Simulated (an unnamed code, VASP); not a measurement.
LaZn: VASP beside the unnamed code

Contents of INCAR:

```
  PREC = Accurate
  ENCUT = 520
  EDIFF = 1E-6
  ISMEAR = -1
  SIGMA = 0.05
  LREAL = False
  LASPH = True
  NELM = 60
  ALGO = Normal
  ISIF = 2
  LWAVE = False
  LCHARG = True
  GGA = CA
  LELF = True
  LVHAR = True
  NBANDS = 18
```

File KPOINTS:

```
Automatic mesh
0
Gamma
  9 9 9
```

File POSCAR:

```
LaZn
1.0
    3.7500000000      0.0000000000      0.0000000000
    0.0000000000      3.7500000000      0.0000000000
    0.0000000000      0.0000000000      3.8250000000
La Zn
1 1
Direct
    0.5000000000      0.5000000000      0.5000000000
    0.0000000000      0.0000000000      0.0000000000
```

Input for the unnamed code:

```yaml
crystal:
  lattice:
    - [3.75, 0.0, 0.0]
    - [0.0, 3.75, 0.0]
    - [0.0, 0.0, 3.825]
  atoms:
    - { symbol: La, position: [0.5, 0.5, 0.5] }
    - { symbol: Zn, position: [0.0, 0.0, 0.0] }
kpoints:
  mp_grid: { grid: [9, 9, 9] }
  band_path:
    path:
      - [0.0, 0.0, 0.0]
      - [0.0, 0.5, 0.0]
      - [0.5, 0.5, 0.0]
      - [0.0, 0.0, 0.0]
      - [0.0, 0.0, 0.5]
      - [0.0, 0.5, 0.5]
      - [0.5, 0.5, 0.5]
      - [0.0, 0.0, 0.5]
      - [0.0, 0.5, 0.0]
    npoints: 5
scf:
  occupations: { method: fermi_dirac, width: 0.05 }
hamiltonian:
  xc: lda
  pseudopotentials: { kind: all_electron, lapw: { basis_error: 0.001 } }
output:
  forces: true
  stress: true
  eigenvalues: true
```

Change from the starting cell: zz strain of +2 %.

Alike in both runs: task single point; functional LDA; k mesh 9 × 9 × 9; occupations fermi-dirac, width 0.05 eV; no spin polarisation.

```csv
,VASP,unnamed code
version,VASP 6.6.1,unnamed code
potentials or method,"VASP PAW LDA potentials, release 64 (La, Zn), cutoff 520 eV","all-electron LAPW, scalar-relativistic"
```

|  | VASP | unnamed code | unnamed code less VASP |
| --- | --- | --- | --- |
| pressure (GPa) | -4.8 | -4.8 | -0.02 |
| traceless stress, the component that is largest in VASP (GPa) | -0.37 | -0.37 | +0.003 |

LDA's correlation is that of Perdew and Zunger in VASP and of Perdew and Wang (1992) in the unnamed code. The unnamed code ran all-electron here, and VASP with PAW potentials.

Neither program's run includes spin-orbit coupling.

How long it took:

- unnamed code: 21 s of wall time on 1 thread of an Arm Neoverse V1, started by `dft run input.yaml --threads 1 --pin off --max-ram 3072MiB --backend cpu --events-out ev --progress --plain --runs-dir out`.

Each time is that of a single run on a host shared with other jobs, which can slow it. A run may also have computed things that aren't shown. The unnamed code was a development build. These times show the scale of the cost.
